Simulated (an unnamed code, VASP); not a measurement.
**Al3GaN4: VASP beside the unnamed code**

```
CELL_PARAMETERS angstrom
4.40124 0.00000 0.00000
0.00000 4.40124 0.00000
0.00000 0.00000 4.40124
ATOMIC_POSITIONS crystal
Al 0.50000 0.50000 0.00000
Al 0.50000 0.00000 0.50000
Al 0.00000 0.50000 0.50000
Ga 0.00000 0.00000 0.00000
N 0.74446 0.74446 0.25554
N 0.74446 0.25554 0.74446
N 0.25554 0.74446 0.74446
N 0.25554 0.25554 0.25554
```

Alike in both runs: task single point; functional r2SCAN; k mesh 6 × 6 × 6; occupations gaussian, width 0.02 eV; no spin polarisation.

```csv
,VASP,unnamed code
version,VASP 6.6.1,unnamed code
potentials or method,"VASP PAW PBE potentials, release 64 (Al, Ga_d, N)","scalar-relativistic, plane waves, PAW"
plane-wave cutoff (eV),520,500
valence electrons in the cell,42,42
```

The unnamed code gave:

| Quantity | Value |
| --- | --- |
| gap on the k mesh at the Fermi level (eV) | 4.01 |
| least direct gap on the mesh (eV) | 4.01 |
| pressure (GPa) | 0.0 |
| rms of the force components (eV/Å) | 0.000 |

**Question.** Estimate VASP's values.

**Answer.** gap on the k mesh at the Fermi level (eV): 4.00; least direct gap on the mesh (eV): 4.00; pressure (GPa): 0.0; rms of the force components (eV/Å): 0.031.

VASP's potentials were made for PBE, not for r2SCAN. Atom by atom the forces differ by 0.031 eV/Å (rms over components).

Cost of the runs:

- unnamed code: 5.8 s of wall time on 2 threads of an Intel Xeon Platinum 8488C (Sapphire Rapids), started by `dft run input.yaml --threads 2 --pin off --max-ram 5120MiB --backend cpu --events-out ev --progress --plain --runs-dir out`.

Each time is that of a single run on a host shared with other jobs, which can slow it. A time includes anything else that the run computed. The unnamed code was a development build. These times show the scale of the cost.
